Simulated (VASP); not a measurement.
# H10SO4 in VASP: further runs

H10SO4 is run at these levels: PBE; tasks: single point.

All numbers are computed with VASP 6.6.1; they aren't measurements. Logs are shortened: lines on timing, memory, paths and dates and some standing lists are left out, and cuts for length are marked.

## Step 1: The cell of the first run

The cell holds an amorphous packing of atoms, 15 atoms: a = 5.451 Å, b = 5.451 Å, c = 5.451 Å, α = 90.00°, β = 90.00°, γ = 90.00°.

## Step 2: Single point, PBE

The input, INCAR:

```
PREC = Accurate
ENCUT = 520
EDIFF = 1E-6
ISMEAR = -1
SIGMA = 0.05
LREAL = Auto
LASPH = T
NELM = 80
ALGO = Normal
ISIF = 2
LWAVE = F
LCHARG = F
GGA = PE
NBANDS = 33
```

The input, KPOINTS:

```
regular mesh
0
Gamma
  1 1 1
```

The input, POSCAR:

```
H10SO4
1.0
    5.4513620000      0.0000000000      0.0000000000
    0.0000000000      5.4513620000      0.0000000000
    0.0000000000      0.0000000000      5.4513620000
O H S
4 10 1
Direct
    0.8180989518      0.3681590371      0.7406843448
    0.1894538092      0.0892738817      0.0098865400
    0.7796930478      0.8915691810      0.2386098570
    0.5521071709      0.8073324690      0.7766482046
    0.9372014798      0.4234825157      0.6149284349
    0.9244960882      0.2760289524      0.8534292963
    0.2898793480      0.2289731208      0.0622301254
    0.3032990281     -0.0228060673     -0.0759741339
    0.6925053472      0.8723649354      0.0817426670
    0.9334999386      0.9728155495      0.1897105771
    0.6370378587      0.8960786229      0.6457961080
    0.6192778552      0.6384453621      0.7685446152
    0.3019488115      0.7517573758      0.4108260891
    0.0031027771      0.6334053496      0.2554766910
    0.2175490880      0.5289431141      0.3415936835
```

Potentials or basis: VASP PAW PBE potentials, release 64 (O, H, S).

On the command line:

```console
> cat potpaw_PBE.64/O/POTCAR potpaw_PBE.64/H/POTCAR potpaw_PBE.64/S/POTCAR > POTCAR
> mpirun -np 1 vasp_gam > vasp.out
```

OUTCAR:

```text
PREC = Accurate
   ENCUT = 520
   EDIFF = 1E-6
   ISMEAR = -1
   LREAL = Auto
   LASPH = T
   NELM = 80
   ISIF = 2
   GGA = PE

 ion  position               nearest neighbor table
   1  0.818  0.368  0.741-   6 0.98   5 0.99
   2  0.189  0.089  0.010-   7 0.98   8 0.99
   3  0.780  0.892  0.239-   9 0.98  10 0.99
   4  0.552  0.807  0.777-  11 0.98  12 0.99
   5  0.937  0.423  0.615-   1 0.99
   6  0.924  0.276  0.853-   1 0.98
   7  0.290  0.229  0.062-   2 0.98
   8  0.303  0.977  0.924-   2 0.99
   9  0.693  0.872  0.082-   3 0.98
  10  0.933  0.973  0.190-   3 0.99
  11  0.637  0.896  0.646-   4 0.98
  12  0.619  0.638  0.769-   4 0.99
  13  0.302  0.752  0.411-  15 1.35
  14  0.003  0.633  0.255-  15 1.38
  15  0.218  0.529  0.342-  13 1.35  14 1.38

  LATTYP: Found a simple cubic cell.
 ALAT       =     5.4513620000

  Lattice vectors:

 A1 = (   5.4513620000,   0.0000000000,   0.0000000000)
 A2 = (   0.0000000000,   5.4513620000,   0.0000000000)
 A3 = (   0.0000000000,   0.0000000000,   5.4513620000)

Analysis of symmetry for initial positions (statically):
=====================================================================
 Subroutine PRICEL returns:
 Original cell was already a primitive cell.

 Routine SETGRP: Setting up the symmetry group for a
 simple cubic supercell.

 Subroutine GETGRP returns: Found  1 space group operations
 (whereof  1 operations were pure point group operations)
 out of a pool of 48 trial point group operations.

The static configuration has the point symmetry C_1 .

Analysis of symmetry for dynamics (positions and initial velocities):
=====================================================================
 Subroutine PRICEL returns:
 Original cell was already a primitive cell.

 Routine SETGRP: Setting up the symmetry group for a
 simple cubic supercell.

 Subroutine GETGRP returns: Found  1 space group operations
 (whereof  1 operations were pure point group operations)
 out of a pool of 48 trial point group operations.

The dynamic configuration has the point symmetry C_1 .

 Subroutine INISYM returns: Found  1 space group operations
 (whereof  1 operations are pure point group operations),
 and found     1 'primitive' translations

----------------------------------------------------------------------------------------

                                     Primitive cell

  volume of cell :     162.0000

  direct lattice vectors                    reciprocal lattice vectors
     5.451362000  0.000000000  0.000000000     0.183440395  0.000000000  0.000000000
     0.000000000  5.451362000  0.000000000     0.000000000  0.183440395  0.000000000
     0.000000000  0.000000000  5.451362000     0.000000000  0.000000000  0.183440395

  length of vectors
     5.451362000  5.451362000  5.451362000     0.183440395  0.183440395  0.183440395

  position of ions in fractional coordinates (direct lattice)
     0.818098952  0.368159037  0.740684345
     0.189453809  0.089273882  0.009886540
     0.779693048  0.891569181  0.238609857
     0.552107171  0.807332469  0.776648205
     0.937201480  0.423482516  0.614928435
     0.924496088  0.276028952  0.853429296
     0.289879348  0.228973121  0.062230125
     0.303299028  0.977193933  0.924025866
     0.692505347  0.872364935  0.081742667
     0.933499939  0.972815549  0.189710577
     0.637037859  0.896078623  0.645796108
     0.619277855  0.638445362  0.768544615
     0.301948811  0.751757376  0.410826089
     0.003102777  0.633405350  0.255476691
     0.217549088  0.528943114  0.341593684

  ion indices of the primitive-cell ions
   primitive index   ion index
                 1           1
                 2           2
                 3           3
                 4           4
                 5           5
                 6           6
                 7           7
                 8           8
                 9           9
                10          10
                11          11
                12          12
                13          13
                14          14
                15          15

----------------------------------------------------------------------------------------

 KPOINTS: regular mesh

Automatic generation of k-mesh.
 Grid dimensions read from file:
 generate k-points for:    1    1    1

 Generating k-lattice:

  Cartesian coordinates                     Fractional coordinates (reciprocal lattice)
     0.183440395  0.000000000  0.000000000     1.000000000  0.000000000  0.000000000
     0.000000000  0.183440395  0.000000000     0.000000000  1.000000000  0.000000000
     0.000000000  0.000000000  0.183440395     0.000000000  0.000000000  1.000000000

  Length of vectors
     0.183440395  0.183440395  0.183440395

  Shift w.r.t. Gamma in fractional coordinates (k-lattice)
     0.000000000  0.000000000  0.000000000

 Subroutine IBZKPT returns following result:
 ===========================================

 Found      1 irreducible k-points:

 Following reciprocal coordinates:
            Coordinates               Weight
  0.000000  0.000000  0.000000      1.000000
   k-points           NKPTS =      1   k-points in BZ     NKDIM =      1   number of bands    NBANDS=     33
   number of dos      NEDOS =    301   number of ions     NIONS =     15
   total plane-waves  NPLWV =  74088
   dimension x,y,z NGX =    42 NGY =   42 NGZ =   42
   dimension x,y,z NGXF=    84 NGYF=   84 NGZF=   84
   ions per type =               4  10   1
   NGX,Y,Z   is equivalent  to a cutoff of  12.81, 12.81, 12.81 a.u.
   NGXF,Y,Z  is equivalent  to a cutoff of  25.62, 25.62, 25.62 a.u.
 SYSTEM =  unknown system
   PREC   = accura    normal or accurate (medium, high low for compatibility)
   ISTART =      0    job   : 0-new  1-cont  2-samecut
   ICHARG =      2    charge: 1-file 2-atom 10-const
   ISPIN  =      1    spin polarized calculation?
   LNONCOLLINEAR =      F non collinear calculations
   LSORBIT =      F    spin-orbit coupling
   LASPH  =      T    aspherical Exc in radial PAW
   ENCUT  =  520.0 eV  38.22 Ry    6.18 a.u.  10.14 10.14 10.14*2*pi/ulx,y,z
   NELM   =     80;   NELMIN=  2; NELMDL= -5     # of ELM steps
   EDIFF  = 0.1E-05   stopping-criterion for ELM
   LREAL  =      T    real-space projection
   EDIFFG = 0.1E-04   stopping-criterion for IOM
   NSW    =      0    number of steps for IOM
   IBRION =     -1    ionic relax: 0-MD 1-quasi-New 2-CG
   NFREE  =      0    steps in history (QN), initial steepest desc. (CG)
   ISIF   =      2    stress and relaxation
   ISYM   =      2    0-nonsym 1-usesym 2-fastsym
   POTIM  = 0.5000    time-step for ionic-motion
   TEBEG  =    0.0;   TEEND  =   0.0 temperature during run
   PSTRESS=    0.0 pullay stress
   NELECT =      40.0000    total number of electrons
   NUPDOWN=      -1.0000    fix difference up-down
   EMIN   =  10.00;   EMAX   =-10.00  energy-range for DOS
   EFERMI =   0.00;   METHOD = LEGACY
   ISMEAR =    -1;   SIGMA  =   0.05  broadening in eV -4-tet -1-fermi 0-gaus
   EFERMI_NEDOS =   21; number of points for ismear=-14 and -15
   IALGO  =     38    algorithm
   IMIX   =      4    mixing-type and parameters
     AMIX     =   0.40;   BMIX     =  1.00
     AMIX_MAG =   1.60;   BMIX_MAG =  1.00
  volume/ion in A,a.u.               =      10.80        72.88
  Fermi-wavevector in a.u.,A,eV,Ry     =   1.027046  1.940835 14.351739  1.054823
  Thomas-Fermi vector in A             =   2.160970
   LORBIT       =      0    0 simple, 1 ext, 2 COOP (PROOUT), +10 PAW based schemes
   GGA     = PE    functional components
   LHFCALC =     F    Hartree Fock is set to
   AEXX    =    0.0000 exact exchange contribution
   IVDW    =     0    specifies the selected vdW correction
   LEPSILON=     F    determine dielectric tensor
   LRPA    =     F    only Hartree local field effects (RPA)
 non-spin polarized calculation
  energy-cutoff  :      520.00
  volume of cell :      162.00
 maximum number of plane-waves:      2193
 NGX is ok and might be reduce to    42
   NGX = 21   NGY = 21   NGZ = 21

 number of electron      40.0000005 magnetization

 Free energy of the ion-electron system (eV)
  ---------------------------------------------------
  ext. energy  EPLUGINS =         0.00000000
  ---------------------------------------------------
  free energy    TOTEN  =       -69.50028501 eV

  energy without entropy =      -69.50028501  energy(sigma->0) =      -69.50028501

 E-fermi :  -1.3118     XC(G=0):  -6.9609

 val. band max:       -2.5903370022   @ k =   0.0000   0.0000   0.0000
 cond. band min:       1.8039933407   @ k =   0.0000   0.0000   0.0000
 fundamental gap:      4.3943303429
 Fermi energy:        -1.3117883394

 k-point     1 :       0.0000    0.0000    0.0000
  band No.  band energies     occupation
      1     -22.0344      2.00000
      2     -21.6267      2.00000
      3     -21.1909      2.00000
      4     -21.1183      2.00000
      5     -14.5791      2.00000
      6      -9.7733      2.00000
      7      -9.5992      2.00000
      8      -9.1506      2.00000
      9      -8.8832      2.00000
     10      -7.0084      2.00000
     11      -6.5947      2.00000
     12      -6.5499      2.00000
     13      -5.8381      2.00000
     14      -5.3720      2.00000
     15      -4.8004      2.00000
     16      -4.0302      2.00000
     17      -3.8305      2.00000
     18      -3.4214      2.00000
     19      -3.2318      2.00000
     20      -2.5903      2.00000
     21       1.8040      0.00000
     22       3.4454      0.00000
     23       4.6989      0.00000
     24       5.6549      0.00000
     25       6.3172      0.00000
     26       6.4794      0.00000
     27       6.7673      0.00000
     28       7.3953      0.00000
     29       7.5522      0.00000
     30       7.8046      0.00000
     31       8.4655      0.00000
     32       9.1121      0.00000
 [bands above 32 left out]

------------------------ aborting loop because EDIFF is reached ----------------------------------------

  FORCE on cell =-STRESS in cart. coord.  units (eV):
  Direction    XX          YY          ZZ          XY          YZ          ZX
  --------------------------------------------------------------------------------------
  -------------------------------------------------------------------------------------
  Total        0.2892715      0.8767347      1.6107304      0.2284625      0.3270540      0.4250298
  in kB        2.8608896      8.6708909     15.9300956      2.2594905      3.2345583      4.2035368
  external PRESSURE =       9.1539587 kB  Pullay stress =       0.0000000 kB

 VOLUME and BASIS-vectors are now :
 -----------------------------------------------------------------------------
  energy-cutoff  :      520.00
  volume of cell :      162.00
      direct lattice vectors                 reciprocal lattice vectors
     5.451362000  0.000000000  0.000000000     0.183440395  0.000000000  0.000000000
     0.000000000  5.451362000  0.000000000     0.000000000  0.183440395  0.000000000
     0.000000000  0.000000000  5.451362000     0.000000000  0.000000000  0.183440395

 POSITION                                       TOTAL-FORCE (eV/Angst)
 -----------------------------------------------------------------------------------
      4.45975      2.00697      4.03774         0.149480      0.043157     -0.105704
      1.03278      0.48666      0.05390         0.099460      0.082526     -0.006611
      4.25039      4.86027      1.30075         0.117466     -0.010842      0.144120
      3.00974      4.40106      4.23379        -0.042048      0.033581      0.006453
      5.10902      2.30856      3.35220        -0.104209     -0.052872      0.106846
      5.03976      1.50473      4.65235        -0.062126     -0.020124     -0.042298
      1.58024      1.24822      0.33924        -0.073038      0.009295      0.048890
      1.65339      5.32704      5.03720        -0.042182     -0.080359     -0.024708
      3.77510      4.75558      0.44561        -0.078521     -0.042153     -0.093854
      5.08885      5.30317      1.03418         0.031590      0.115831     -0.058550
      3.47272      4.88485      3.52047        -0.013749      0.055714     -0.030208
      3.37591      3.48040      4.18961         0.042081     -0.075203      0.076761
      1.64603      4.09810      2.23956        -0.009715     -0.277134     -0.053693
      0.01691      3.45292      1.39270         0.184760     -0.110492      0.102650
      1.18594      2.88346      1.86215        -0.199248      0.329075     -0.070095
 -----------------------------------------------------------------------------------
    total drift:                                0.003467      0.004951     -0.004618

  FREE ENERGIE OF THE ION-ELECTRON SYSTEM (eV)
  ---------------------------------------------------
  free  energy   TOTEN  =       -69.5002850121 eV

  energy  without entropy=      -69.5002850121  energy(sigma->0) =      -69.50028501
```

Wall time 10 s (1 thread of AMD EPYC 9R45 (Zen 5), shared host); peak memory 0.2 GiB.

What came out:

```yaml
Free_energy: -69.5003 eV
Pressure: 0.9 GPa
Largest_force: 0.391 eV/Å
Band_gap_on_the_k_mesh: 4.39 eV
```

Forces in eV/Å, atoms in the order of the input:
```
O    0.149  0.043 -0.106
O    0.099  0.083 -0.007
O    0.117 -0.011  0.144
O   -0.042  0.034  0.006
H   -0.104 -0.053  0.107
H   -0.062 -0.020 -0.042
H   -0.073  0.009  0.049
H   -0.042 -0.080 -0.025
H   -0.079 -0.042 -0.094
H    0.032  0.116 -0.059
H   -0.014  0.056 -0.030
H    0.042 -0.075  0.077
H   -0.010 -0.277 -0.054
H    0.185 -0.110  0.103
S   -0.199  0.329 -0.070
```

Stress tensor (GPa, compression positive):
```
0.29 0.23 0.42
0.23 0.87 0.32
0.42 0.32 1.59
```

Caveat: the k points lie up to 1.15 Å⁻¹ apart.

[end of part 1 of 2]
